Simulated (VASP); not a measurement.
Here is a VASP 6.6.1 calculation.

INCAR

```
PREC = Accurate ; ENCUT = 520
EDIFF = 1E-6 ; ISMEAR = -1
SIGMA = 0.05 ; LREAL = Auto
LASPH = True ; NELM = 200
ALGO = Normal ; ISIF = 2
LWAVE = False ; LCHARG = False
ISPIN = 2 ; MAGMOM = 0 0 0 0 0 0 0 0.333 0.333 0.333 0 0 0 0 0 0 0 0 0 0 0 0 0 0 0 0 0 0 0 0 0 0 0 0 0 0 0 0 0
LORBIT = 11 ; NUPDOWN = 1.0
GGA = PS ; ISYM = 0
NBANDS = 188 ; GGA_COMPAT = False
NCORE = 4
```

KPOINTS

```
Automatic mesh
0
Gamma
  1 1 1
  0.25 0.25 0.25
```

Contents of POSCAR:

```
Cs7Ca8BiF23
1.0
    8.9888280000      0.0000000000      0.0000000000
    0.0000000000      8.9888280000      0.0000000000
    0.0000000000      0.0000000000      8.9888280000
Cs Bi Ca F
7 1 8 23
Direct
    0.9929330000      0.9927450000      0.9998880000
    0.9925780000      0.9924090000      0.5001080000
    0.9918210000      0.5079650000      0.0000570000
    0.9910360000      0.5049960000      0.4999040000
    0.5080510000      0.9918060000      0.0000940000
    0.5051150000      0.9910730000      0.5003530000
    0.5092020000      0.5088420000      0.0001910000
    0.4952880000      0.4954300000      0.4999930000
    0.2544990000      0.2547680000      0.2694390000
    0.2540480000      0.2543420000      0.7311360000
    0.2499490000      0.7499020000      0.2474980000
    0.2503230000      0.7496620000      0.7525530000
    0.7500500000      0.2502290000      0.2476020000
    0.7506370000      0.2501130000      0.7524820000
    0.7480980000      0.7477360000      0.2527910000
    0.7478180000      0.7474250000      0.7472490000
    0.2167540000      0.2193230000      0.5003270000
    0.2472710000      0.7567620000      0.0000930000
    0.2470430000      0.7532540000      0.5000190000
    0.7552560000      0.2462570000      0.0000200000
    0.7539940000      0.2472700000      0.5001070000
    0.7510680000      0.7519100000      0.0001330000
    0.7638830000      0.7630010000      0.5000000000
    0.0069660000      0.2489880000      0.2338470000
    0.0070700000      0.2492110000      0.7670160000
    0.9999080000      0.7515580000      0.2517140000
    0.9999990000      0.7510730000      0.7485020000
    0.4958240000      0.2411040000      0.2172420000
    0.4962440000      0.2419180000      0.7799220000
    0.4988570000      0.7606230000      0.2420520000
    0.4989680000      0.7625650000      0.7600550000
    0.2502280000      0.0069720000      0.2345980000
    0.2504510000      0.0069690000      0.7661030000
    0.2398410000      0.4958100000      0.2163650000
    0.2405080000      0.4955480000      0.7839460000
    0.7503370000      0.9997350000      0.2519580000
    0.7506990000      0.9996710000      0.7482590000
    0.7640490000      0.4989260000      0.2398620000
    0.7640570000      0.4987180000      0.7605520000
```

Potentials or basis: VASP PAW PBE potentials, release 64 (Cs_sv, Bi_d, Ca_sv, F).

Command:

```bash
$ cat potpaw_PBE.64/Cs_sv/POTCAR potpaw_PBE.64/Bi_d/POTCAR potpaw_PBE.64/Ca_sv/POTCAR potpaw_PBE.64/F/POTCAR > POTCAR
$ mpirun -np 4 vasp_std > vasp.out
```

Problem. What does it give for the pressure?

Solution. 0.4 GPa.

Problem. What does it give for the largest force?

Solution. 0.175 eV/Å.

Stress tensor (GPa, compression positive):
```
 0.14  0.03 -0.02
 0.03  0.10 -0.02
-0.02 -0.02  1.02
```

Caveat: the PAW data sets were made with another functional, which shifts forces and pressure a little; the total moment is fixed, so each spin has its own Fermi level and the state may be an excited one.

Run time: the PBEsol single point behind this (39 atoms in its input) took 16 min (wall time) on 4 MPI ranks of AMD EPYC 7R43 (Zen 3). The host was shared, so the time is rough.
